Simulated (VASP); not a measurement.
# MgBrF in VASP: further runs

The runs below take MgBrF through single point, with r2SCAN.

Everything below comes from runs of VASP 6.6.1. Logs are shortened: lines on timing, memory, paths and dates and some standing lists are left out, and cuts for length are marked.

## Step 1: The cell of the first run

The cell holds a slab with vacuum, 3 atoms: a = 3.405 Å, b = 3.405 Å, c = 29.374 Å, α = 90.00°, β = 90.00°, γ = 120.00°.

## Step 2: Single point, r2SCAN

Contents of POSCAR:

```
MgBrF
1.0
    3.4048684003      0.0000000000      0.0000000000
   -1.7024342001      2.9487025312      0.0000000000
    0.0000000000      0.0000000000     29.3741521600
Mg F Br
1 1 1
Direct
    0.3333333333      0.6666666667      0.3151533568
    0.6666666667      0.3333333333      0.3491493687
    0.6666666667      0.3333333333      0.2548727406
```

Contents of INCAR.step1:

```
ALGO     = Normal         # electronic algorithm
DIPOL    = 0.5 0.5 0.306
EDIFF    = 1E-4           # SCF threshold, eV
ENCUT    = 520            # plane-wave cutoff, eV
GGA      = PE             # functional
IDIPOL   = 3            
ISMEAR   = -1             # smearing method
LASPH    = True           # aspherical terms in the spheres
LCHARG   = False          # write CHGCAR
LDIPOL   = True         
LREAL    = False          # projectors in reciprocal space
LWAVE    = True           # write WAVECAR
NBANDS   = 15             # bands
NELM     = 100            # most SCF steps
PREC     = Accurate       # precision mode
SIGMA    = 0.02           # smearing width, eV
```

Contents of INCAR.step2:

```
ALGO     = Normal         # electronic algorithm
DIPOL    = 0.5 0.5 0.306
EDIFF    = 1E-7           # SCF threshold, eV
ENCUT    = 520            # plane-wave cutoff, eV
IDIPOL   = 3            
ISIF     = 2              # what is computed and relaxed
ISMEAR   = -1             # smearing method
ISTART   = 1            
LASPH    = True           # aspherical terms in the spheres
LCHARG   = True           # write CHGCAR
LDIPOL   = True         
LELF     = True           # ELF
LMIXTAU  = True         
LREAL    = False          # projectors in reciprocal space
LVACPOTAV= True         
LVHAR    = True         
LWAVE    = False          # write WAVECAR
METAGGA  = R2SCAN         # meta-GGA
NBANDS   = 15             # bands
NELM     = 100            # most SCF steps
PREC     = Accurate       # precision mode
SIGMA    = 0.02           # smearing width, eV
```

Contents of KPOINTS:

```
k-points
0
Gamma
  12 12 1
```

Potentials or basis: VASP PAW PBE potentials, release 64 (Mg, F, Br).

On the command line:

```bash
$ cat potpaw_PBE.64/Mg/POTCAR potpaw_PBE.64/F/POTCAR potpaw_PBE.64/Br/POTCAR > POTCAR
$ cp INCAR.step1 INCAR
$ mpirun -np 1 vasp_std > vasp.out
$ cp INCAR.step2 INCAR
$ mpirun -np 1 vasp_std > vasp.out
```

OUTCAR:

```text
EDIFF = 1E-7
   ENCUT = 520
   ISIF = 2
   ISMEAR = -1
   ISTART = 1
   LASPH = True
   LREAL = False
   METAGGA = R2SCAN
   NELM = 100
   PREC = Accurate

 ion  position               nearest neighbor table
   1  0.333  0.667  0.315-   2 2.20   2 2.20   2 2.20   3 2.65   3 2.65   3 2.65
   2  0.667  0.333  0.349-   1 2.20   1 2.20   1 2.20
   3  0.667  0.333  0.255-   1 2.65   1 2.65   1 2.65

  LATTYP: Found a hexagonal cell.
 ALAT       =     3.4048684003
 C/A-ratio  =     8.6271035196

  Lattice vectors:

 A1 = (   3.4048684003,   0.0000000000,   0.0000000000)
 A2 = (  -1.7024342001,   2.9487025312,   0.0000000000)
 A3 = (   0.0000000000,   0.0000000000,  29.3741521600)

Analysis of symmetry for initial positions (statically):
=====================================================================
 Subroutine PRICEL returns:
 Original cell was already a primitive cell.

 Routine SETGRP: Setting up the symmetry group for a
 hexagonal supercell.

 Subroutine GETGRP returns: Found  6 space group operations
 (whereof  6 operations were pure point group operations)
 out of a pool of 24 trial point group operations.

The static configuration has the point symmetry C_3v.

Analysis of symmetry for dynamics (positions and initial velocities):
=====================================================================
 Subroutine PRICEL returns:
 Original cell was already a primitive cell.

 Routine SETGRP: Setting up the symmetry group for a
 hexagonal supercell.

 Subroutine GETGRP returns: Found  6 space group operations
 (whereof  6 operations were pure point group operations)
 out of a pool of 24 trial point group operations.

The dynamic configuration has the point symmetry C_3v.

 Subroutine INISYM returns: Found  6 space group operations
 (whereof  6 operations are pure point group operations),
 and found     1 'primitive' translations

----------------------------------------------------------------------------------------

                                     Primitive cell

  volume of cell :     294.9148

  direct lattice vectors                    reciprocal lattice vectors
     3.404868400  0.000000000  0.000000000     0.293697107  0.169566104  0.000000000
    -1.702434200  2.948702531  0.000000000     0.000000000  0.339132208  0.000000000
     0.000000000  0.000000000 29.374152160     0.000000000  0.000000000  0.034043536

  length of vectors
     3.404868400  3.404868400 29.374152160     0.339132208  0.339132208  0.034043536

  position of ions in fractional coordinates (direct lattice)
     0.333333333  0.666666667  0.315153357
     0.666666667  0.333333333  0.349149369
     0.666666667  0.333333333  0.254872741

  ion indices of the primitive-cell ions
   primitive index   ion index
                 1           1
                 2           2
                 3           3

----------------------------------------------------------------------------------------

 KPOINTS: k-points

Automatic generation of k-mesh.
 Grid dimensions read from file:
 generate k-points for:   12   12    1

 Generating k-lattice:

  Cartesian coordinates                     Fractional coordinates (reciprocal lattice)
     0.024474759  0.014130509  0.000000000     0.083333333 -0.000000000  0.000000000
     0.000000000  0.028261017  0.000000000     0.000000000  0.083333333  0.000000000
     0.000000000  0.000000000  0.034043536     0.000000000  0.000000000  1.000000000

  Length of vectors
     0.028261017  0.028261017  0.034043536

  Shift w.r.t. Gamma in fractional coordinates (k-lattice)
     0.000000000  0.000000000  0.000000000

 Subroutine IBZKPT returns following result:
 ===========================================

 Found     19 irreducible k-points:

 Following reciprocal coordinates:
            Coordinates               Weight
  0.000000  0.000000  0.000000      1.000000
  0.083333  0.000000  0.000000      6.000000
  0.166667  0.000000  0.000000      6.000000
  0.250000  0.000000  0.000000      6.000000
  0.333333  0.000000  0.000000      6.000000
  0.416667  0.000000  0.000000      6.000000
[... 11 lines left out ...]
  0.333333  0.250000  0.000000     12.000000
  0.333333  0.333333  0.000000      2.000000
   k-points           NKPTS =     19   k-points in BZ     NKDIM =     19   number of bands    NBANDS=     15
   number of dos      NEDOS =    301   number of ions     NIONS =      3
   total plane-waves  NPLWV = 175616
   dimension x,y,z NGX =    28 NGY =   28 NGZ =  224
   dimension x,y,z NGXF=    56 NGYF=   56 NGZF=  448
   ions per type =               1   1   1
   NGX,Y,Z   is equivalent  to a cutoff of  13.67, 13.67, 12.68 a.u.
   NGXF,Y,Z  is equivalent  to a cutoff of  27.34, 27.34, 25.36 a.u.
 SYSTEM =  unknown system
   PREC   = accura    normal or accurate (medium, high low for compatibility)
   ISTART =      1    job   : 0-new  1-cont  2-samecut
   ICHARG =      0    charge: 1-file 2-atom 10-const
   ISPIN  =      1    spin polarized calculation?
   LNONCOLLINEAR =      F non collinear calculations
   LSORBIT =      F    spin-orbit coupling
   LASPH  =      T    aspherical Exc in radial PAW
   ENCUT  =  520.0 eV  38.22 Ry    6.18 a.u.   6.33  6.33 54.62*2*pi/ulx,y,z
   NELM   =    100;   NELMIN=  2; NELMDL=  0     # of ELM steps
   EDIFF  = 0.1E-06   stopping-criterion for ELM
   LREAL  =      F    real-space projection
   EDIFFG = 0.1E-05   stopping-criterion for IOM
   NSW    =      0    number of steps for IOM
   IBRION =     -1    ionic relax: 0-MD 1-quasi-New 2-CG
   NFREE  =      0    steps in history (QN), initial steepest desc. (CG)
   ISIF   =      2    stress and relaxation
   ISYM   =      2    0-nonsym 1-usesym 2-fastsym
   POTIM  = 0.5000    time-step for ionic-motion
   TEBEG  =    0.0;   TEEND  =   0.0 temperature during run
   PSTRESS=    0.0 pullay stress
   NELECT =      16.0000    total number of electrons
   NUPDOWN=      -1.0000    fix difference up-down
   EMIN   =  10.00;   EMAX   =-10.00  energy-range for DOS
   EFERMI =   0.00;   METHOD = LEGACY
   ISMEAR =    -1;   SIGMA  =   0.02  broadening in eV -4-tet -1-fermi 0-gaus
   EFERMI_NEDOS =   21; number of points for ismear=-14 and -15
   IALGO  =     38    algorithm
   IMIX   =      4    mixing-type and parameters
     AMIX     =   0.40;   BMIX     =  1.00
     AMIX_MAG =   1.60;   BMIX_MAG =  1.00
  volume/ion in A,a.u.               =      98.30       663.39
  Fermi-wavevector in a.u.,A,eV,Ry     =   0.619749  1.171156  5.225848  0.384089
  Thomas-Fermi vector in A             =   1.678657
   LORBIT       =      0    0 simple, 1 ext, 2 COOP (PROOUT), +10 PAW based schemes
   METAGGA = R2SCAN    functional components
   LHFCALC =     F    Hartree Fock is set to
   AEXX    =    0.0000 exact exchange contribution
   IVDW    =     0    specifies the selected vdW correction
   LEPSILON=     F    determine dielectric tensor
   LRPA    =     F    only Hartree local field effects (RPA)
 non-spin polarized calculation
  energy-cutoff  :      520.00
  volume of cell :      294.91
 maximum number of plane-waves:      7997
 NGX is ok and might be reduce to    28
   NGX = 13   NGY = 13   NGZ =109

 number of electron      16.0000005 magnetization

 dipolmoment           0.000000      0.000000     -0.068328 electrons x Angstroem

 Free energy of the ion-electron system (eV)
  ---------------------------------------------------
  ext. energy  EPLUGINS =         0.00000000
  ---------------------------------------------------
  free energy    TOTEN  =       -27.26673757 eV

  energy without entropy =      -27.26673757  energy(sigma->0) =      -27.26673757

 E-fermi :  -4.1071     XC(G=0):  -1.9306

 val. band max:       -4.5298353325   @ k =   0.0000   0.0000   0.0000
 cond. band min:      -2.0094537957   @ k =   0.0000   0.0000   0.0000
 fundamental gap:      2.5203815367
 Fermi energy:        -4.1070608318

 k-point     1 :       0.0000    0.0000    0.0000
  band No.  band energies     occupation
      1     -29.6157      2.00000
      2     -19.8465      2.00000
      3     -10.4441      2.00000
      4      -9.8185      2.00000
      5      -9.8185      2.00000
      6      -7.4830      2.00000
      7      -4.5298      2.00000
      8      -4.5298      2.00000
      9      -2.0095      0.00000
     10       0.8917      0.00000
     11       1.2479      0.00000
     12       1.8173      0.00000
     13       2.0798      0.00000
     14       2.7125      0.00000
     15       2.7516      0.00000

 k-point     2 :       0.0833    0.0000    0.0000
  band No.  band energies     occupation
      1     -29.6088      2.00000
      2     -19.7894      2.00000
      3     -10.4216      2.00000
      4      -9.9012      2.00000
      5      -9.8326      2.00000
      6      -7.4257      2.00000
      7      -4.9731      2.00000
      8      -4.6165      2.00000
      9      -1.8069      0.00000
     10       1.0179      0.00000
     11       1.3779      0.00000
     12       1.9627      0.00000
     13       2.1920      0.00000
     14       2.8174      0.00000
     15       2.9175      0.00000

 k-point     3 :       0.1667    0.0000    0.0000
  band No.  band energies     occupation
      1     -29.5903      2.00000
      2     -19.6274      2.00000
      3     -10.3868      2.00000
      4     -10.0858      2.00000
      5      -9.8711      2.00000
      6      -7.2764      2.00000
      7      -5.9591      2.00000
      8      -4.8403      2.00000
      9      -1.3153      0.00000
     10       1.3662      0.00000
     11       1.7312      0.00000
     12       2.3420      0.00000
     13       2.5140      0.00000
     14       3.1026      0.00000
     15       3.3078      0.00000
[... 253 lines left out ...]
 k-point    18 :       0.3333    0.2500    0.0000
  band No.  band energies     occupation
      1     -29.5034      2.00000
      2     -18.7369      2.00000
      3     -10.7781      2.00000
      4     -10.4032      2.00000
      5      -9.9173      2.00000
      6      -8.4161      2.00000
      7      -7.3080      2.00000
      8      -6.2336      2.00000
      9       0.5383      0.00000
     10       2.1249      0.00000
     11       3.9631      0.00000
     12       5.1249      0.00000
     13       5.4140      0.00000
     14       5.6961      0.00000
     15       6.1051      0.00000

 k-point    19 :       0.3333    0.3333    0.0000
  band No.  band energies     occupation
      1     -29.4998      2.00000
      2     -18.6966      2.00000
      3     -10.6258      2.00000
      4     -10.5997      2.00000
      5      -9.9041      2.00000
      6      -8.0834      2.00000
      7      -7.8829      2.00000
      8      -6.1873      2.00000
      9       0.6635      0.00000
     10       1.9690      0.00000
     11       4.4471      0.00000
     12       5.1979      0.00000
     13       5.4962      0.00000
     14       6.5349      0.00000
     15       6.7327      0.00000

------------------------ aborting loop because EDIFF is reached ----------------------------------------

  FORCE on cell =-STRESS in cart. coord.  units (eV):
  Direction    XX          YY          ZZ          XY          YZ          ZX
  --------------------------------------------------------------------------------------
  -------------------------------------------------------------------------------------
  Total       -0.1637966     -0.1637966     -0.1606107     -0.0000000      0.0000000      0.0000000
  in kB       -0.8898540     -0.8898540     -0.8725459     -0.0000000      0.0000000      0.0000000
  external PRESSURE =      -0.8840846 kB  Pullay stress =       0.0000000 kB

 VOLUME and BASIS-vectors are now :
 -----------------------------------------------------------------------------
  energy-cutoff  :      520.00
  volume of cell :      294.91
      direct lattice vectors                 reciprocal lattice vectors
     3.404868400  0.000000000  0.000000000     0.293697107  0.169566104  0.000000000
    -1.702434200  2.948702531  0.000000000     0.000000000  0.339132208  0.000000000
     0.000000000  0.000000000 29.374152160     0.000000000  0.000000000  0.034043536

 POSITION                                       TOTAL-FORCE (eV/Angst)
 -----------------------------------------------------------------------------------
     -0.00000      1.96580      9.25736         0.000000     -0.000000     -0.003109
      1.70243      0.98290     10.25597        -0.000000      0.000000     -0.042672
      1.70243      0.98290      7.48667         0.000000      0.000000      0.045781
 -----------------------------------------------------------------------------------
    total drift:                               -0.000002      0.000002     -0.010989

  FREE ENERGIE OF THE ION-ELECTRON SYSTEM (eV)
  ---------------------------------------------------
  free  energy   TOTEN  =       -27.2667375711 eV

  energy  without entropy=      -27.2667375711  energy(sigma->0) =      -27.26673757

 vacuum level on the upper side and lower side of the slab         0.867         2.099
```

Run time: 11 min. Hardware: 1 thread of Intel Xeon Platinum 8259CL at 2.50GHz (Skylake/Cascade Lake), shared host; peak memory 0.51 GiB.

What came out:

```
Free energy            : -27.2667 eV
Largest force          : 0.046 eV/Å
Band gap on the k mesh : 2.52 eV
```

Forces on the atoms (eV/Å):
```
Mg   0.000  0.000 -0.003
F    0.000  0.000 -0.043
Br   0.000  0.000  0.046
```

Levels at points of the mesh, in eV from the valence-band top:
```csv
k point,band 5,band 6,band 7,band 8,band 9,band 10,band 11,band 12
"(0.00, 0.00, 0.00)",-5.29,-2.95,0.00,0.00,2.52,5.42,5.78,6.35
"(0.50, 0.00, 0.00)",-5.43,-4.45,-1.84,-1.08,4.64,5.94,8.04,8.63
```

Caveat: the PAW data sets were made with another functional, which shifts forces and pressure a little.

## Step 3: Single point, r2SCAN

POSCAR is that of step 2.

INCAR.step1, as its differences from that of step 2:

```diff
@@ -6,3 +6,3 @@
 IDIPOL   = 3            
-ISMEAR   = -1             # smearing method
+ISMEAR   = 0              # smearing method
 LASPH    = True           # aspherical terms in the spheres
@@ -13,4 +13,4 @@
 NBANDS   = 15             # bands
-NELM     = 100            # most SCF steps
+NELM     = 80             # most SCF steps
 PREC     = Accurate       # precision mode
-SIGMA    = 0.02           # smearing width, eV
+SIGMA    = 0.01           # smearing width, eV
```

Contents of INCAR.step2:

```
ALGO     = Normal         # electronic algorithm
DIPOL    = 0.5 0.5 0.306
EDIFF    = 1E-6           # SCF threshold, eV
ENCUT    = 520            # plane-wave cutoff, eV
IDIPOL   = 3            
ISIF     = 2              # what is computed and relaxed
ISMEAR   = 0              # smearing method
ISTART   = 1            
LASPH    = True           # aspherical terms in the spheres
LCHARG   = False          # write CHGCAR
LDIPOL   = True         
LMIXTAU  = True         
LREAL    = False          # projectors in reciprocal space
LWAVE    = False          # write WAVECAR
METAGGA  = R2SCAN         # meta-GGA
NBANDS   = 15             # bands
NELM     = 80             # most SCF steps
PREC     = Accurate       # precision mode
SIGMA    = 0.01           # smearing width, eV
```

KPOINTS is that of step 2.

Potentials or basis: VASP PAW PBE potentials, release 64 (Mg, F, Br).

On the command line:

```bash
$ cat potpaw_PBE.64/Mg/POTCAR potpaw_PBE.64/F/POTCAR potpaw_PBE.64/Br/POTCAR > POTCAR
$ cp INCAR.step1 INCAR
$ mpirun -np 1 vasp_std > vasp.out
$ cp INCAR.step2 INCAR
$ mpirun -np 1 vasp_std > vasp.out
```

Wall time 8.9 min (1 thread of Intel Xeon Platinum 8259CL at 2.50GHz (Skylake/Cascade Lake), shared host); peak memory 0.51 GiB.

The run converged. Its results:

```
Free energy            : -27.2667 eV
Largest force          : 0.046 eV/Å
Band gap on the k mesh : 2.52 eV
```

Forces in eV/Å, atoms in the order of the input:
```
Mg   0.000  0.000 -0.003
F    0.000  0.000 -0.043
Br   0.000  0.000  0.046
```

Levels at points of the mesh, in eV from the valence-band top:
| k point | band 5 | band 6 | band 7 | band 8 | band 9 | band 10 | band 11 | band 12 |
| --- | --- | --- | --- | --- | --- | --- | --- | --- |
| (0.00, 0.00, 0.00) | -5.29 | -2.95 | 0.00 | 0.00 | 2.52 | 5.41 | 5.78 | 6.34 |
| (0.50, 0.00, 0.00) | -5.43 | -4.45 | -1.84 | -1.08 | 4.64 | 5.94 | 8.04 | 8.62 |

Caveat: the PAW data sets were made with another functional, which shifts forces and pressure a little.
